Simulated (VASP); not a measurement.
# Y in VASP: single point with PBE+D3(BJ)

Aim: the single point of Y with PBE+D3(BJ).

All numbers are computed with VASP 6.6.1; they aren't measurements. Logs are shortened: lines on timing, memory, paths and dates and some standing lists are left out, and cuts for length are marked.

### Step 1. The cell of the first run

The cell holds a slab with vacuum, 3 atoms: a = 3.571 Å, b = 3.571 Å, c = 23.918 Å, α = 90.00°, β = 90.00°, γ = 120.00°.

### Step 2. Single point, PBE+D3(BJ)

Input file INCAR:

```
SYSTEM = Y
  ALGO = Normal
  DIPOL = 0.5 0.5 0.410
  EDIFF = 1E-6
  ENCUT = 400
  GGA = PE
  GGA_COMPAT = .FALSE.
  IDIPOL = 3
  ISIF = 2
  ISMEAR = 1
  IVDW = 12
  LASPH = .TRUE.
  LCHARG = .TRUE.
  LDIPOL = .TRUE.
  LELF = .TRUE.
  LREAL = .FALSE.
  LVACPOTAV = .TRUE.
  LVHAR = .TRUE.
  LWAVE = .FALSE.
  NBANDS = 24
  NELM = 120
  NELMDL = -8
  PREC = Accurate
  SIGMA = 0.1
```

Input file KPOINTS:

```
k-points
0
G
  12 12 1
  0 0 0
```

Input file POSCAR:

```
Y
1.0
    3.5708955110      0.0000000000      0.0000000000
   -1.7854477555      3.0924862268      0.0000000000
    0.0000000000      0.0000000000     23.9178377607
Y
3
Direct
    0.6666666667      0.3333333333      0.2926685961
    0.3333333333      0.6666666667      0.4078955936
    0.6666666667      0.3333333333      0.5282232386
```

Potentials or basis: VASP PAW PBE potentials, release 64 (Y_sv).

Command:

```console
$ cat potpaw_PBE.64/Y_sv/POTCAR > POTCAR
$ mpirun -np 1 vasp_std > vasp.out
```

OUTCAR:

```text
SYSTEM = Y
   EDIFF = 1E-6
   ENCUT = 400
   GGA = PE
   ISIF = 2
   ISMEAR = 1
   IVDW = 12
   LASPH = .TRUE.
   LREAL = .FALSE.
   NELM = 120
   NELMDL = -8
   PREC = Accurate
 IVDW          = 12

 ion  position               nearest neighbor table
   1  0.667  0.333  0.293-   2 3.44   2 3.44   2 3.44
   2  0.333  0.667  0.408-   1 3.44   1 3.44   1 3.44   3 3.54   3 3.54   3 3.54
   3  0.667  0.333  0.528-   2 3.54   2 3.54   2 3.54

  LATTYP: Found a hexagonal cell.
 ALAT       =     3.5708955110
 C/A-ratio  =     6.6979942950

  Lattice vectors:

 A1 = (   3.5708955110,   0.0000000000,   0.0000000000)
 A2 = (  -1.7854477555,   3.0924862268,   0.0000000000)
 A3 = (   0.0000000000,   0.0000000000,  23.9178377607)

Analysis of symmetry for initial positions (statically):
=====================================================================
 Subroutine PRICEL returns:
 Original cell was already a primitive cell.

 Routine SETGRP: Setting up the symmetry group for a
 hexagonal supercell.

 Subroutine GETGRP returns: Found  6 space group operations
 (whereof  6 operations were pure point group operations)
 out of a pool of 24 trial point group operations.

The static configuration has the point symmetry C_3v.

Analysis of symmetry for dynamics (positions and initial velocities):
=====================================================================
 Subroutine PRICEL returns:
 Original cell was already a primitive cell.

 Routine SETGRP: Setting up the symmetry group for a
 hexagonal supercell.

 Subroutine GETGRP returns: Found  6 space group operations
 (whereof  6 operations were pure point group operations)
 out of a pool of 24 trial point group operations.

The dynamic configuration has the point symmetry C_3v.

 Subroutine INISYM returns: Found  6 space group operations
 (whereof  6 operations are pure point group operations),
 and found     1 'primitive' translations

----------------------------------------------------------------------------------------

                                     Primitive cell

  volume of cell :     264.1234

  direct lattice vectors                    reciprocal lattice vectors
     3.570895511  0.000000000  0.000000000     0.280041798  0.161682208  0.000000000
    -1.785447755  3.092486227  0.000000000     0.000000000  0.323364415  0.000000000
     0.000000000  0.000000000 23.917837761     0.000000000  0.000000000  0.041809799

  length of vectors
[... 82 lines left out ...]
   IBRION =     -1    ionic relax: 0-MD 1-quasi-New 2-CG
   NFREE  =      0    steps in history (QN), initial steepest desc. (CG)
   ISIF   =      2    stress and relaxation
   ISYM   =      2    0-nonsym 1-usesym 2-fastsym
   POTIM  = 0.5000    time-step for ionic-motion
   TEBEG  =    0.0;   TEEND  =   0.0 temperature during run
   PSTRESS=    0.0 pullay stress
   NELECT =      33.0000    total number of electrons
   NUPDOWN=      -1.0000    fix difference up-down
   EMIN   =  10.00;   EMAX   =-10.00  energy-range for DOS
   EFERMI =   0.00;   METHOD = LEGACY
   ISMEAR =     1;   SIGMA  =   0.10  broadening in eV -4-tet -1-fermi 0-gaus
   EFERMI_NEDOS =   21; number of points for ismear=-14 and -15
   IALGO  =     38    algorithm
   IMIX   =      4    mixing-type and parameters
     AMIX     =   0.40;   BMIX     =  1.00
     AMIX_MAG =   1.60;   BMIX_MAG =  1.00
  volume/ion in A,a.u.               =      88.04       594.13
  Fermi-wavevector in a.u.,A,eV,Ry     =   0.818422  1.546593  9.113377  0.669814
  Thomas-Fermi vector in A             =   1.929046
   LORBIT       =      0    0 simple, 1 ext, 2 COOP (PROOUT), +10 PAW based schemes
   GGA     = PE    functional components
   LHFCALC =     F    Hartree Fock is set to
   AEXX    =    0.0000 exact exchange contribution
   IVDW    =    12    specifies the selected vdW correction
   LEPSILON=     F    determine dielectric tensor
   LRPA    =     F    only Hartree local field effects (RPA)
 non-spin polarized calculation
 Methfessel and Paxton  Order N= 1 SIGMA  =   0.10
  energy-cutoff  :      400.00
  volume of cell :      264.12
 maximum number of plane-waves:      4822
 NGX is ok and might be reduce to    24

 dipolmoment           0.000000      0.000000     -0.003176 electrons x Angstroem

 number of electron      32.9999996 magnetization

 dipolmoment           0.000000      0.000000      0.003695 electrons x Angstroem

 Free energy of the ion-electron system (eV)
  ---------------------------------------------------
  ext. energy  EPLUGINS =         0.00000000
  ---------------------------------------------------
  free energy    TOTEN  =       -17.88292444 eV

  energy without entropy =      -17.88794911  energy(sigma->0) =      -17.88459933

 E-fermi :  -0.8156     XC(G=0):  -4.2035

 val. band max:       -0.8276616010   @ k =   0.2500   0.0000   0.0000
 cond. band min:      -0.7952916472   @ k =   0.1667   0.0833   0.0000
 fundamental gap:      0.0323699538
 Fermi energy:        -0.8155654109

 k-point     1 :       0.0000    0.0000    0.0000
  band No.  band energies     occupation
      1     -43.8637      2.00000
      2     -43.7463      2.00000
      3     -43.1050      2.00000
      4     -23.9420      2.00000
      5     -23.8295      2.00000
      6     -23.5927      2.00000
[... 502 lines left out ...]
     23       1.8236      0.00000
     24       2.5574      0.00000

------------------------ aborting loop because EDIFF is reached ----------------------------------------

 Edisp (eV)   -0.72774

 E8    (eV) :    -0.3984

  FORCE on cell =-STRESS in cart. coord.  units (eV):
  Direction    XX          YY          ZZ          XY          YZ          ZX
  --------------------------------------------------------------------------------------
  -------------------------------------------------------------------------------------
  Total      -0.70657    -0.70657    -0.51443     0.00000     0.00000    -0.00000
  in kB      -4.28607    -4.28607    -3.12053     0.00000     0.00000    -0.00000
  external pressure =       -3.90 kB  Pullay stress =        0.00 kB

 VOLUME and BASIS-vectors are now :
 -----------------------------------------------------------------------------
  energy-cutoff  :      400.00
  volume of cell :      264.12
      direct lattice vectors                 reciprocal lattice vectors
     3.570895511  0.000000000  0.000000000     0.280041798  0.161682208  0.000000000
    -1.785447755  3.092486227  0.000000000     0.000000000  0.323364415  0.000000000
     0.000000000  0.000000000 23.917837761     0.000000000  0.000000000  0.041809799

 POSITION                                       TOTAL-FORCE (eV/Angst)
 -----------------------------------------------------------------------------------
      1.78545      1.03083      7.00000         0.000000     -0.000000     -0.026912
     -0.00000      2.06166      9.75598        -0.000000      0.000000      0.222948
      1.78545      1.03083     12.63396         0.000000      0.000000     -0.196037
 -----------------------------------------------------------------------------------
    total drift:                               -0.000000      0.000000      0.000236

  FREE ENERGIE OF THE ION-ELECTRON SYSTEM (eV)
  ---------------------------------------------------
  free  energy   TOTEN  =       -18.6106670450 eV

  energy  without entropy=      -18.6156917105  energy(sigma->0) =      -18.61234193

 vacuum level on the upper side and lower side of the slab         2.478         2.418
```

OSZICAR:

```text
N       E                     dE             d eps       ncg     rms          rms(c)
DAV:   1     0.109592217591E+03    0.10959E+03   -0.14639E+04  1272   0.926E+02
DAV:   2    -0.214922402311E+01   -0.11174E+03   -0.10646E+03  1120   0.225E+02
DAV:   3    -0.190680501624E+02   -0.16919E+02   -0.16641E+02  1728   0.423E+01
[... 25 lines left out ...]
DAV:  29    -0.178829142756E+02   -0.42463E-05   -0.18788E-06   936   0.376E-03    0.526E-03
DAV:  30    -0.178829172317E+02   -0.29562E-05   -0.38155E-07   904   0.176E-03    0.306E-03
DAV:  31    -0.178829206143E+02   -0.33826E-05   -0.19612E-07   848   0.111E-03    0.962E-04
DAV:  32    -0.178829235962E+02   -0.29819E-05   -0.14539E-07   832   0.120E-03    0.258E-03
DAV:  33    -0.178829244449E+02   -0.84868E-06   -0.75597E-08   728   0.723E-04
   1 F= -.18610667E+02 E0= -.18612342E+02  d E =0.502467E-02
```

stdout:

```text
POSCAR found type information on POSCAR Y
 POSCAR found :  1 types and       3 ions
 scaLAPACK will be used
 LDA part: xc-table for (Slater+PW92), standard interpolation
 POSCAR, INCAR and KPOINTS ok, starting setup
 FFT: planning ... GRIDC
 FFT: planning ... GRID_SOFT
 FFT: planning ... GRID
 WAVECAR not read
 entering main loop
 -----------------------------------------------------------------------------
|                                                                             |
|           W    W    AA    RRRRR   N    N  II  N    N   GGGG   !!!           |
|           W    W   A  A   R    R  NN   N  II  NN   N  G    G  !!!           |
|           W    W  A    A  R    R  N N  N  II  N N  N  G       !!!           |
|           W WW W  AAAAAA  RRRRR   N  N N  II  N  N N  G  GGG   !            |
|           WW  WW  A    A  R   R   N   NN  II  N   NN  G    G                |
|           W    W  A    A  R    R  N    N  II  N    N   GGGG   !!!           |
|                                                                             |
|     Did not find any points to average over, which means that no vacuum     |
|     field-free region was found. Please increase the size of  your cell     |
|     in the dimension of the dipole correction to obtain accurate            |
|     workfunction values.                                                    |
|                                                                             |
 -----------------------------------------------------------------------------
```

Run time: 2.7 min. Hardware: 1 thread of Intel Xeon (Emerald Rapids), shared host; peak memory 0.32 GiB.

What came out:

```yaml
Free_energy: -18.6107 eV
Largest_force: 0.223 eV/Å
Band_gap_on_the_k_mesh: zero (an odd number of electrons rules out a gap without spin polarisation)
Dispersion_energy_per_atom: -0.243 eV
```

Forces in eV/Å, atoms in the order of the input:
```
Y    0.000  0.000 -0.027
Y    0.000  0.000  0.223
Y    0.000  0.000 -0.196
```

Levels at points of the mesh, in eV from the Fermi level:
```tsv
k point	band 13	band 14	band 15	band 16	band 17	band 18	band 19	band 20	band 21	band 22
(0.00, 0.00, 0.00)	-4.32	-3.44	-2.28	0.11	0.24	0.90	1.64	1.64	1.70	1.73
(0.50, 0.00, 0.00)	-1.59	-1.54	-1.29	-0.50	-0.19	0.53	0.80	1.42	1.80	1.91
```

The gap in the log of VASP goes by the Fermi energy; the results here count the filled bands.